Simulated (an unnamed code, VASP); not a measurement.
# LiPtSe2: VASP beside the unnamed code

```
CELL_PARAMETERS angstrom
3.72400 0.00000 0.00000
-1.86200 3.22508 0.00000
0.00000 0.00000 9.46200
ATOMIC_POSITIONS crystal
Li 0.00000 0.00000 0.25000
Li 0.00000 0.00000 0.75000
Pt 0.00000 0.00000 0.00000
Pt 0.00000 0.00000 0.50000
Se 0.33333 0.66667 0.13375
Se 0.66667 0.33333 0.86625
Se 0.66667 0.33333 0.63375
Se 0.33333 0.66667 0.36625
```

Alike in both runs: task single point; functional PBE; k mesh 6 × 6 × 2; occupations gaussian, width 0.1 eV; no spin polarisation.

```csv
,VASP,unnamed code
version,VASP 6.6.1,unnamed code
potentials or method,"VASP PAW PBE potentials, release 64 (Li_sv, Pt, Se)","scalar-relativistic, plane waves, PAW"
plane-wave cutoff (eV),520,420
valence electrons in the cell,50,106
```

VASP gave:

| Property | Result |
| --- | --- |
| gap on the k mesh at the Fermi level (eV) | none |
| rms of the force components (eV/Å) | 1.513 |

Task: What did the unnamed code give for the same quantities?

Result: gap on the k mesh at the Fermi level (eV): none; rms of the force components (eV/Å): 1.487.

Atom by atom the forces differ by 0.026 eV/Å (rms over components). A gap of «none» marks a metal or a gap that the smearing closes. The functional is the same, so the differences come from potentials, cutoffs and numerics. VASP's potentials hold 50 valence electrons a cell and the unnamed code's 106, so a difference there can come from the potentials and not from the codes.

Spin-orbit coupling is off throughout. Noted on VASP's run: the cutoff is under 1.25 times that of the potentials, so the pressure is a little rough.

Run times:

- unnamed code: 11 s of wall time on 1 thread of an Arm Neoverse N1, started by `dft run input.yaml --threads 1 --pin off --max-ram 2560MiB --backend cpu --events-out ev --progress --plain --runs-dir out`.

Each run was timed once on a shared host, so it is rough. A run may also have computed things that aren't shown. The unnamed code was a development build.
